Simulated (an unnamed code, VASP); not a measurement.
**SrAgSe2 in VASP and in the unnamed code**

```
Ag Sr Se
1.0
     0.00000    6.35083    0.00000
     6.35083    0.00000    0.00000
     3.17542    3.17542   -5.78412
Ag Sr Se
2 2 4
Cartesian
  0.0000 0.0000 0.0000
  3.1754 6.3508 -2.8921
  3.1754 3.1754 0.0000
  6.3508 3.1754 -2.8921
  4.8901 4.7631 -4.3381
  1.5877 4.6361 -1.4460
  7.8115 7.9385 -4.3381
  4.7631 1.7147 -1.4460
```

Alike in both runs: task single point; functional HSE06; k mesh 2 × 2 × 2; no spin polarisation.

```csv
,VASP,unnamed code
version,VASP 6.6.1,unnamed code
potentials or method,"VASP PAW PBE potentials, release 64 (Ag, Sr_sv, Se)",PAW plane waves
plane-wave cutoff (eV),400,420
occupations,"fermi-dirac, width 0.1 eV",fermi-dirac
valence electrons in the cell,66,122
```

The unnamed code gave:

```
pressure (GPa)                                                : 10.8
traceless stress, the component that is largest in VASP (GPa) : -0.55
rms of the force components (eV/Å)                            : 1.490
```

Problem. Which values does VASP return?

Solution. Pressure (GPa): 10.8; traceless stress, the component that is largest in VASP (GPa): -0.55; rms of the force components (eV/Å): 1.505.

Atom by atom the forces differ by 0.015 eV/Å (rms over components). VASP's potentials hold 66 valence electrons a cell and the unnamed code's 122, so a difference there can come from the potentials and not from the codes. The unnamed code's warnings: filled band counts differ across k points, stress exchange threshold loose, stress scf threshold loose.

The k mesh is coarse, so the values compare programs but aren't converged.
